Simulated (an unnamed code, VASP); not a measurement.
One calculation of Au, two programs

```
CELL_PARAMETERS angstrom
1.57441 0.90899 2.03308
-1.57441 0.90899 2.03308
0.00000 -1.81797 2.03308
ATOMIC_POSITIONS crystal
Au 0.00000 0.00000 0.00000
```

Alike in both runs: task single point; functional PBEsol; k mesh 9 × 9 × 9; occupations gaussian, width 0.1 eV; no spin polarisation.

|  | VASP | unnamed code |
| --- | --- | --- |
| version | VASP 6.6.1 | unnamed code |
| potentials or method | VASP PAW PBE potentials, release 64 (Au), cutoff 500 eV | scalar-relativistic, plane waves, PAW |
| valence electrons in the cell | 11 | 19 |

|  | VASP | unnamed code | unnamed code less VASP |
| --- | --- | --- | --- |
| gap on the k mesh at the Fermi level (eV) | none | none | - |
| pressure (GPa) | 3.0 | 3.3 | +0.27 |
| traceless stress, the component that is largest in VASP (GPa) | 6.41 | 6.40 | -0.008 |

VASP's potentials were made for PBE, not for PBEsol. A gap of «none» marks a metal or a gap that the smearing closes. VASP's potentials hold 11 valence electrons a cell and the unnamed code's 19, so a difference there can come from the potentials and not from the codes.

Neither program's run includes spin-orbit coupling.
